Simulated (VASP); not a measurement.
BeSe: electric field gradients with PBE

Crystal: BeSe.

```
Be Se
1.0
     0.00000    2.53500    2.53500
     2.53500    0.00000    2.53500
     2.53500    2.53500    0.00000
Be Se
1 1
Direct
  0.00000 0.00000 0.02232
  0.75000 0.75000 0.75000
```

This cell differs from its parent crystal: atom 1 (Be) moved by [0.056569, 0.056569, 0.0] A.

```json
{
  "Program": "VASP 6.6.1",
  "Task": "electric field gradients",
  "Functional": "PBE",
  "Potentials or basis": "VASP PAW PBE potentials, release 64 (Be, Se)",
  "Cutoff": "520 eV",
  "k mesh": "10 × 10 × 10",
  "Occupations": "fermi-dirac, width 0.03 eV",
  "Spin": "no spin polarisation",
  "Dipole correction": "no",
  "Further INCAR settings": "ALGO = Normal; EDIFF = 1e-08; NBANDS = 11"
}
```

* Pressure: 5.9 GPa
* Largest force: 0.698 eV/Å
* Band gap on the k mesh: 2.25 eV (least direct gap 4.41 eV)
* Largest electric field gradient by atom: Be -1.7; Se -4.2 V/Å²

Forces on the atoms (eV/Å):
```
Be  -0.489 -0.489  0.093
Se   0.489  0.489 -0.093
```

Stress tensor (GPa, compression positive):
```
 5.82  0.31 -1.64
 0.31  5.82 -1.64
-1.64 -1.64  5.96
```

Levels at points of the mesh, in eV from the valence-band top:
```
           k point  band 1  band 2  band 3  band 4  band 5  band 6  band 7  band 8
(0.00, 0.00, 0.00)  -14.35   -0.55   -0.25    0.00    4.41    4.63    4.72    4.93
(0.50, 0.00, 0.00)  -12.89   -6.25   -1.63   -1.17    4.21    5.37    6.08    9.85
(0.00, 0.00, 0.50)  -12.89   -6.35   -1.48   -1.22    4.26    5.63    6.03    9.99
(0.50, 0.50, 0.50)  -12.89   -6.16   -1.59   -1.31    4.20    5.39    5.82    9.72
(0.50, 0.50, 0.00)  -12.39   -5.58   -3.07   -3.05    2.25    3.89   11.81   11.85
(0.00, 0.50, 0.50)  -12.39   -5.57   -3.17   -2.98    2.26    3.91   11.69   11.96
```

Electric field gradients, principal values (V/Å²):
| atom | least | middle | greatest (by size) |
| --- | --- | --- | --- |
| 1 Be | 0.044 | 1.661 | -1.706 |
| 2 Se | 1.787 | 2.379 | -4.166 |

Wall time 100 s on 1 thread of Intel(R) Xeon(R) 6975P-C (Granite Rapids) (shared host), peak memory 0.24 GiB.

Caveat: the cell differs from its parent crystal (atom 1 (Be) moved by [0.056569, 0.056569, 0.0] A); the cell stands under pressure; without QUAD_EFG the Cq values of the log hold for a quadrupole moment of 1 mb, not for the nuclei. A k mesh can miss the band edges.
